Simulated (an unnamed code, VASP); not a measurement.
**One calculation of AlGeSbH2, two programs**

Contents of INCAR:

```
SYSTEM = AlGeSbH2
  PREC = Accurate
  ENCUT = 500
  EDIFF = 1E-7
  ISMEAR = 0
  SIGMA = 0.15
  LREAL = .False.
  LASPH = .True.
  NELM = 120
  ALGO = Normal
  ISIF = 3
  LWAVE = .False.
  LCHARG = .False.
  GGA = PE
  IBRION = 2
  NSW = 36
  EDIFFG = -0.08
  GGA_COMPAT = .False.
  NELMIN = 4
```

File KPOINTS:

```
regular mesh
0
Gamma
  3 3 3
  0 0 0
```

POSCAR

```
AlGeSbH2
1.0
    4.5346120900      0.0000000000      0.0000000000
   -2.2673060500      3.9270892700      0.0000000000
    0.0000000000      0.0000000000      4.7318448500
Al Ge Sb H
1 1 1 2
Direct
    0.6666666700      0.3333333300      0.0000000000
    0.0000000000      0.0000000000      0.0000000000
    0.3333333300      0.6666666700      0.0000000000
    0.0000000000      0.0000000000      0.6939695500
    0.0000000000      0.0000000000      0.3060304500
```

Input for the unnamed code:

```yaml
crystal:
  lattice:
    - [4.53461209, 0.0, 0.0]
    - [-2.26730605, 3.92708927, 0.0]
    - [0.0, 0.0, 4.73184485]
  atoms:
    - { symbol: Al, position: [0.66666667, 0.33333333, 0.0] }
    - { symbol: Ge, position: [0.0, 0.0, 0.0] }
    - { symbol: Sb, position: [0.33333333, 0.66666667, 0.0] }
    - { symbol: H, position: [0.0, 0.0, 0.69396955] }
    - { symbol: H, position: [0.0, 0.0, 0.30603045] }
basis:
  ecutwfc: 420
kpoints:
  mp_grid: { grid: [3, 3, 3] }
hamiltonian:
  xc: pbe
scf:
  occupations: { method: gaussian, width: 0.15 }
  lower_state_search: "off"
output:
  forces: true
  stress: true
  eigenvalues: true
relax:
  adjacent_minimum: "off"
  f_tol: 0.08
  max_steps: 16
  cell: { stress_tol: 0.8 }
```

Alike in both runs: task relaxation of cell and atoms; functional PBE; k mesh 3 × 3 × 3; occupations gaussian, width 0.15 eV; no spin polarisation.

```csv
,VASP,unnamed code
version,VASP 6.6.1,unnamed code
potentials or method,"VASP PAW PBE potentials, release 64 (Al, Ge_d, Sb, H), cutoff 500 eV","scalar-relativistic, plane waves, PAW"
valence electrons in the cell,24,34
```

|  | VASP | unnamed code | unnamed code less VASP |
| --- | --- | --- | --- |
| gap on the k mesh at the Fermi level, each at its own relaxed structure (eV) | none | none | - |
| relaxed volume (Å³/atom) | 21.36 | 22.05 | +0.690 |
| relaxed cell length with the largest relative difference (Å) | 4.616 | 4.708 | +0.0921 |

A gap of «none» marks a metal or a gap that the smearing closes. VASP's potentials hold 24 valence electrons a cell and the unnamed code's 34, so a difference there can come from the potentials and not from the codes.

The k mesh is coarse, so the values compare programs but aren't converged. Neither program's run includes spin-orbit coupling. Noted on VASP's run: the volume moved by over 15 %.

Run times:

|  | unnamed code | VASP |
| --- | --- | --- |
| wall time | 25 s | not given |
| run on | 1 thread | 1 core |
| processor | Arm Neoverse V1 | Intel Xeon Platinum 8259CL (Skylake/Cascade Lake) |
| launch command | `dft run input.yaml --threads 1 --pin off --max-ram 2560MiB --backend cpu --events-out ev --progress --plain --runs-dir out` | `mpirun -np 1 vasp_std > vasp.out` |

Each time is that of a single run on a host shared with other jobs, which can slow it. The unnamed code's time covers its whole relaxation, of 10 steps. The unnamed code was a development build. These times show the scale of the cost.
